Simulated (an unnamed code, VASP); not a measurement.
# Two plane-wave programs on BeZn4O

File INCAR:

```
SYSTEM = BeZn4O
  PREC = Accurate
  ENCUT = 600
  EDIFF = 1E-6
  ISMEAR = 0
  SIGMA = 0.2
  LREAL = .False.
  LASPH = .True.
  NELM = 100
  ALGO = Normal
  ISIF = 3
  LWAVE = .False.
  LCHARG = .False.
  GGA = PE
  IBRION = 2
  NSW = 36
  EDIFFG = -0.08
```

File KPOINTS:

```
regular mesh
0
Gamma
  7 7 1
  0 0 0
```

File POSCAR:

```
BeZn4O
1.0
    2.6800000000      0.0000000000      0.0000000000
   -1.3400000000      2.3209480800      0.0000000000
    0.0000000000      0.0000000000     23.4000000000
Be Zn O
2 8 2
Direct
    0.3333333300      0.6666666700      0.0235000000
    0.0000000000      0.0000000000      0.1175000000
    0.0000000000      0.0000000000      0.9167000000
    0.0000000000      0.0000000000      0.2137000000
    0.3333333300      0.6666666700      0.3141000000
    0.0000000000      0.0000000000      0.4145000000
    0.3333333300      0.6666666700      0.5150000000
    0.0000000000      0.0000000000      0.6154000000
    0.3333333300      0.6666666700      0.7158000000
    0.6666666700      0.3333333300      0.8162000000
    0.0000000000      0.0000000000      0.0000000000
    0.3333333300      0.6666666700      0.0940000000
```

Input for the unnamed code:

```yaml
crystal:
  lattice:
    - [2.68, 0.0, 0.0]
    - [-1.34, 2.32094808, 0.0]
    - [0.0, 0.0, 23.4]
  atoms:
    - { symbol: Be, position: [0.33333333, 0.66666667, 0.0235] }
    - { symbol: Be, position: [0.0, 0.0, 0.1175] }
    - { symbol: Zn, position: [0.0, 0.0, 0.9167] }
    - { symbol: Zn, position: [0.0, 0.0, 0.2137] }
    - { symbol: Zn, position: [0.33333333, 0.66666667, 0.3141] }
    - { symbol: Zn, position: [0.0, 0.0, 0.4145] }
    - { symbol: Zn, position: [0.33333333, 0.66666667, 0.515] }
    - { symbol: Zn, position: [0.0, 0.0, 0.6154] }
    - { symbol: Zn, position: [0.33333333, 0.66666667, 0.7158] }
    - { symbol: Zn, position: [0.66666667, 0.33333333, 0.8162] }
    - { symbol: O, position: [0.0, 0.0, 0.0] }
    - { symbol: O, position: [0.33333333, 0.66666667, 0.094] }
basis:
  ecutwfc: 420
kpoints:
  mp_grid: { grid: [7, 7, 1] }
hamiltonian:
  xc: pbe
scf:
  occupations: { method: gaussian, width: 0.2 }
  lower_state_search: "off"
output:
  forces: true
  stress: true
  eigenvalues: true
relax:
  adjacent_minimum: "off"
  f_tol: 0.08
  max_steps: 16
  cell: { stress_tol: 0.8 }
```

Alike in both runs: task relaxation of cell and atoms; functional PBE; k mesh 7 × 7 × 1; occupations gaussian, width 0.2 eV; no spin polarisation.

|  | VASP | unnamed code |
| --- | --- | --- |
| version | VASP 6.6.1 | unnamed code |
| potentials or method | VASP PAW PBE potentials, release 64 (Be, Zn, O), cutoff 600 eV | scalar-relativistic, plane waves, PAW |
| valence electrons in the cell | 112 | 112 |

The unnamed code gave:

```
gap on the k mesh at the Fermi level, each at its own relaxed structure (eV) : none
relaxed volume (Å³/atom)                                                     : 14.26
relaxed cell length with the largest relative difference (Å)                 : 27.982
```

Question: What did VASP give for the same quantities?

Answer: gap on the k mesh at the Fermi level, each at its own relaxed structure (eV): none; relaxed volume (Å³/atom): 14.10; relaxed cell length with the largest relative difference (Å): 27.575.

A gap of «none» marks a metal or a gap that the smearing closes.

The k mesh is coarse, so the values compare programs but aren't converged. Noted on VASP's run: the volume moved by over 15 %.

Cost of the runs:

- unnamed code: 152 s of wall time on 1 thread of an Intel Xeon Platinum 8488C (Sapphire Rapids), started by `dft run input.yaml --threads 1 --pin off --max-ram 2560MiB --backend cpu --events-out ev --progress --plain --runs-dir out`.

Each run was timed once on a host shared with other jobs, which can slow it. The unnamed code's time covers its whole relaxation, of 15 steps. The unnamed code was a development build. These times show the scale of the cost.
